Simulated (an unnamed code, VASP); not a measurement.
## Two plane-wave programs on Se

File INCAR:

```
ALGO = Normal
EDIFF = 1E-8
ENCUT = 520
GGA = PE
ISIF = 2
ISMEAR = -1
LASPH = T
LCHARG = F
LEFG = T
LREAL = F
LWAVE = F
NBANDS = 16
NELM = 100
PREC = Accurate
SIGMA = 0.03
```

KPOINTS

```
k-points
0
Gamma
  8 8 6
```

File POSCAR:

```
Se
1.0
    4.3551696776      0.0435516968      0.0435516968
   -2.1398679630      3.7499117302      0.0159410274
    0.0494945000      0.0494945000      4.9494500000
Se
3
Direct
    0.2170000000      0.0000000000      0.1666666667
    0.0000000000      0.2170000000      0.8333333333
    0.7830000000      0.7830000000      0.5000000000
```

Input for the unnamed code:

```yaml
crystal:
  lattice:
    - [4.3551696776, 0.0435516968, 0.0435516968]
    - [-2.139867963, 3.7499117302, 0.0159410274]
    - [0.0494945, 0.0494945, 4.94945]
  atoms:
    - { symbol: Se, position: [0.217, 0.0, 0.1666666667] }
    - { symbol: Se, position: [0.0, 0.217, 0.8333333333] }
    - { symbol: Se, position: [0.783, 0.783, 0.5] }
kpoints:
  mp_grid: { grid: [8, 8, 6] }
scf:
  occupations: { method: fermi_dirac, width: 0.03 }
hamiltonian:
  xc: pbe
  pseudopotentials: { kind: paw }
output:
  forces: true
  stress: true
  eigenvalues: true
  efg: { contact_densities: true }
```

Change from the starting cell: equal xy, yz and zx shear strains of +2 %, PAW files.

Alike in both runs: task electric field gradients; functional PBE; k mesh 8 × 8 × 6; occupations fermi-dirac, width 0.03 eV; no spin polarisation.

```csv
,VASP,unnamed code
version,VASP 6.6.1,unnamed code
potentials or method,"VASP PAW PBE potentials, release 64 (Se)","PAW with the unnamed code's default frozen-core files, scalar-relativistic"
plane-wave cutoff (eV),520,420
valence electrons in the cell,18,48
```

```csv
,VASP,unnamed code,unnamed code less VASP
pressure (GPa),5.7,5.6,-0.18
"traceless stress, the component that is largest in VASP (GPa)",1.92,1.85,-0.074
rms of the force components (eV/Å),0.710,0.684,-0.0256
size of Vzz on the site where it differs most (V/Å²),504.9,523.5,+18.61
```

Atom by atom the forces differ by 0.026 eV/Å (rms over components). With one functional, cell and mesh, what is left measures potentials, basis and numerics. VASP's potentials hold 18 valence electrons a cell and the unnamed code's 48, so a difference there can come from the potentials and not from the codes.

How long it took:

|  | unnamed code | VASP |
| --- | --- | --- |
| wall time | 16 s | not given |
| run on | 1 thread | 1 core |
| processor | Intel Xeon 6975P-C (Granite Rapids) | AMD EPYC 7R13 (Zen 3) |
| launch command | `dft run input.yaml --threads 1 --pin off --max-ram 4096MiB --backend cpu --events-out ev --progress --plain --runs-dir out` | `mpirun -np 1 vasp_std > vasp.out` |

Each time is that of a single run on a host shared with other jobs, which can slow it. A run may also have computed things that aren't shown. The unnamed code was a development build.
